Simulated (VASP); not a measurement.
# BN (P6_3/mmc) in VASP: a series of runs, part 2 of 2

VASP 6.6.1. The steps go on from the part before.

### 5 Single point, LDA (7.92 Å³/atom)

File INCAR:

```
PREC = Accurate ; ENCUT = 600
EDIFF = 1E-6 ; ISMEAR = 0
SIGMA = 0.02 ; LREAL = F
LASPH = T ; NELM = 120
ALGO = Normal ; ISIF = 2
LWAVE = F ; LCHARG = T
GGA = CA ; LELF = T
LVHAR = T ; NBANDS = 16
GGA_COMPAT = F
```

File KPOINTS:

```
Automatic mesh
0
Gamma
  12 12 4
```

File POSCAR:

```
BN
1.0
    2.4812702505      0.0000000000      0.0000000000
   -1.2406351253      2.1488430706      0.0000000000
    0.0000000000      0.0000000000      5.9453054677
B N
2 2
Direct
    0.3333333333      0.6666666667      0.2500000000
    0.6666666667      0.3333333333      0.7500000000
    0.3333333333      0.6666666667      0.7500000000
    0.6666666667      0.3333333333      0.2500000000
```

Potentials or basis: VASP PAW LDA potentials, release 64 (B, N).

Started as:

```bash
$ cat potpaw_LDA.64/B/POTCAR potpaw_LDA.64/N/POTCAR > POTCAR
$ mpirun -np 1 vasp_std > vasp.out
```

OUTCAR:

```text
PREC = Accurate
   ENCUT = 600
   EDIFF = 1E-6
   ISMEAR = 0
   LREAL = F
   LASPH = T
   NELM = 120
   ISIF = 2
   GGA = CA

 ion  position               nearest neighbor table
   1  0.333  0.667  0.250-   4 1.43   4 1.43   4 1.43
   2  0.667  0.333  0.750-   3 1.43   3 1.43   3 1.43
   3  0.333  0.667  0.750-   2 1.43   2 1.43   2 1.43
   4  0.667  0.333  0.250-   1 1.43   1 1.43   1 1.43

  LATTYP: Found a hexagonal cell.
 ALAT       =     2.4812702505
 C/A-ratio  =     2.3960733284

  Lattice vectors:

 A1 = (   2.4812702505,   0.0000000000,   0.0000000000)
 A2 = (  -1.2406351253,   2.1488430706,   0.0000000000)
 A3 = (   0.0000000000,   0.0000000000,   5.9453054677)

Analysis of symmetry for initial positions (statically):
=====================================================================
 Subroutine PRICEL returns:
 Original cell was already a primitive cell.

 Routine SETGRP: Setting up the symmetry group for a
 hexagonal supercell.

 Subroutine GETGRP returns: Found 24 space group operations
 (whereof 12 operations were pure point group operations)
[... 174 lines left out ...]
 cond. band min:       7.2588974705   @ k =   0.5000   0.0000   0.0000
 fundamental gap:      3.9194406417
 Fermi energy:         3.4682665445

 k-point     1 :       0.0000    0.0000    0.0000
  band No.  band energies     occupation
      1     -14.6872      2.00000
      2     -14.0063      2.00000
      3      -3.7991      2.00000
      4      -0.2083      2.00000
      5       1.9232      2.00000
      6       1.9232      2.00000
[... 433 lines left out ...]
      3      -3.7048      2.00000
      4      -3.5432      2.00000
      5      -0.4756      2.00000
      6      -0.3962      2.00000
[... 8 lines left out ...]
     15      20.6938      0.00000
     16      22.0330      0.00000

 [... further k-points ...]

------------------------ aborting loop because EDIFF is reached ----------------------------------------

  FORCE on cell =-STRESS in cart. coord.  units (eV):
  Direction    XX          YY          ZZ          XY          YZ          ZX
  --------------------------------------------------------------------------------------
  -------------------------------------------------------------------------------------
  Total        0.9654385      0.9654385      0.7890183     -0.0000000      0.0000000      0.0000000
  in kB       48.7957784     48.7957784     39.8790444     -0.0000000      0.0000000      0.0000000
  external PRESSURE =      45.8235338 kB  Pullay stress =       0.0000000 kB

 VOLUME and BASIS-vectors are now :
 -----------------------------------------------------------------------------
  energy-cutoff  :      600.00
  volume of cell :       31.70
      direct lattice vectors                 reciprocal lattice vectors
     2.481270251  0.000000000  0.000000000     0.403019381  0.232683348  0.000000000
    -1.240635125  2.148843071  0.000000000     0.000000000  0.465366696  0.000000000
     0.000000000  0.000000000  5.945305468     0.000000000  0.000000000  0.168199936

 POSITION                                       TOTAL-FORCE (eV/Angst)
 -----------------------------------------------------------------------------------
     -0.00000      1.43256      1.48633         0.000000      0.000000      0.000000
      1.24064      0.71628      4.45898         0.000000      0.000000      0.000000
     -0.00000      1.43256      4.45898        -0.000000     -0.000000      0.000000
      1.24064      0.71628      1.48633         0.000000     -0.000000      0.000000
 -----------------------------------------------------------------------------------
    total drift:                               -0.000000      0.000000     -0.000000

  FREE ENERGIE OF THE ION-ELECTRON SYSTEM (eV)
  ---------------------------------------------------
  free  energy   TOTEN  =       -38.5487344128 eV

  energy  without entropy=      -38.5487344128  energy(sigma->0) =      -38.54873441
```

OSZICAR:

```text
N       E                     dE             d eps       ncg     rms          rms(c)
DAV:   1     0.493764667153E+02    0.49376E+02   -0.87511E+03  1824   0.105E+03
DAV:   2    -0.396286181813E+02   -0.89005E+02   -0.81081E+02  2520   0.229E+02
DAV:   3    -0.425320048067E+02   -0.29034E+01   -0.28923E+01  2280   0.396E+01
DAV:   4    -0.425451339523E+02   -0.13129E-01   -0.13126E-01  2336   0.309E+00
DAV:   5    -0.425452250355E+02   -0.91083E-04   -0.91081E-04  2256   0.240E-01    0.112E+01
DAV:   6    -0.390181258992E+02    0.35271E+01   -0.54036E+00  2144   0.181E+01    0.486E+00
DAV:   7    -0.386606105198E+02    0.35752E+00   -0.51665E-01  2440   0.518E+00    0.299E+00
DAV:   8    -0.385539235321E+02    0.10669E+00   -0.24172E-01  2392   0.338E+00    0.450E-01
DAV:   9    -0.385487782087E+02    0.51453E-02   -0.14091E-02  2152   0.961E-01    0.187E-01
DAV:  10    -0.385487273860E+02    0.50823E-04   -0.60932E-04  2352   0.191E-01    0.232E-02
DAV:  11    -0.385487345670E+02   -0.71811E-05   -0.28098E-05  2208   0.427E-02    0.167E-02
DAV:  12    -0.385487344128E+02    0.15423E-06   -0.46774E-06  2200   0.163E-02
   1 F= -.38548734E+02 E0= -.38548734E+02  d E =-.227374E-21
```

stdout:

```text
POSCAR found type information on POSCAR B N
 POSCAR found :  2 types and       4 ions
 scaLAPACK will be used
 LDA part: xc-table for (Slater(with rela. corr.)+CA(PZ))
 , standard interpolation
 POSCAR, INCAR and KPOINTS ok, starting setup
 FFT: planning ... GRIDC
 FFT: planning ... GRID_SOFT
 FFT: planning ... GRID
 WAVECAR not read
 entering main loop
```

Run time: 27 s. Hardware: 1 thread of Intel Xeon 8481C, shared host; peak memory 0.15 GiB.

Results:

```
Free energy            : -38.5487 eV
Pressure               : 4.6 GPa
Band gap on the k mesh : 3.92 eV (least direct gap 4.21 eV)
```

Levels at points of the mesh, in eV from the valence-band top:
```csv
k point,band 6,band 7,band 8,band 9,band 10,band 11
"(0.00, 0.00, 0.00)",-1.42,-1.31,-1.31,5.82,11.42,11.48
"(0.50, 0.00, 0.00)",-4.16,-2.05,-0.29,3.92,6.12,9.82
"(0.00, 0.00, 0.50)",-1.36,-1.36,-1.36,8.88,8.88,11.62
"(0.50, 0.00, 0.50)",-4.25,-1.07,-1.07,4.49,4.49,10.18
```

Caveat: the cell stands under pressure. A k mesh can miss the band edges.

### 6 The runs side by side

| task | cell | gap on the mesh (eV) | pressure (GPa) |
| --- | --- | --- | --- |
| relaxation of shape and atoms at fixed volume | relaxed from a = 2.458, b = 2.458, c = 6.059 Å, angles 90.0, 90.0, 120.0°, 4 atoms | 3.92 | 4.1 |
| single point | a = 2.489, b = 2.489, c = 6.493 Å, angles 90.0, 90.0, 120.0°, 4 atoms | 4.05 | 0.3 |
| single point | a = 2.485, b = 2.485, c = 6.125 Å, angles 90.0, 90.0, 120.0°, 4 atoms | 3.94 | 2.7 |
| single point | a = 2.481, b = 2.481, c = 5.945 Å, angles 90.0, 90.0, 120.0°, 4 atoms | 3.92 | 4.6 |

Alike in all rows: level LDA; potentials or basis VASP PAW LDA potentials, release 64 (B, N); no spin polarisation; k mesh 12 × 12 × 4; cutoff (eV) 600; smearing gaussian 0.02 eV.

Caveats: the cell stands under pressure (at least some runs).

Absolute energies hang on the potentials; compare differences alone.
